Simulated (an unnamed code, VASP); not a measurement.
**Two plane-wave programs on TiO2**

```xyz
3
Lattice="2.9896 0.0000 0.0000 -1.4948 2.5891 0.0000 0.0000 0.0000 5.3703" Properties=species:S:1:pos:R:3 pbc="T T T"
Ti    0.0000    0.0000    0.0000
O     0.0000    1.7261    0.9642
O     1.4948    0.8630    4.4061
```

Alike in both runs: task relaxation of cell and atoms; functional PBE; k mesh 12 × 12 × 4; occupations gaussian, width 0.02 eV; no spin polarisation.

|  | VASP | unnamed code |
| --- | --- | --- |
| version | VASP 6.6.1 | unnamed code |
| potentials or method | VASP PAW PBE potentials, release 64 (Ti_sv, O) | scalar-relativistic, plane waves, PAW |
| plane-wave cutoff (eV) | 600 | 420 |
| valence electrons in the cell | 24 | 24 |

VASP gave:

- gap on the k mesh at the Fermi level, each at its own relaxed structure (eV): 2.61
- relaxed volume (Å³/atom): 13.89
- relaxed length of the cell vector where the two differ most in proportion (Å): 5.373

Task: What did the unnamed code give for the same quantities?

Result: gap on the k mesh at the Fermi level, each at its own relaxed structure (eV): 2.65; relaxed volume (Å³/atom): 13.96; relaxed length of the cell vector where the two differ most in proportion (Å): 5.412.

How long it took:

|  | VASP | unnamed code |
| --- | --- | --- |
| wall time | not given | 12 s |
| run on | 1 core | 1 thread |
| processor | Intel Xeon Platinum 8559C (Emerald Rapids) | Intel Xeon Platinum 8488C (Sapphire Rapids) |
| launch command | `mpirun -np 1 vasp_std > vasp.out` | `dft run input.yaml --threads 1 --pin off --max-ram 2560MiB --backend cpu --events-out ev --progress --plain --runs-dir out` |

Each time is that of a single run on a shared host, so it is rough. The unnamed code's time covers its whole relaxation, of 4 steps. The unnamed code was a development build. These times show the scale of the cost.
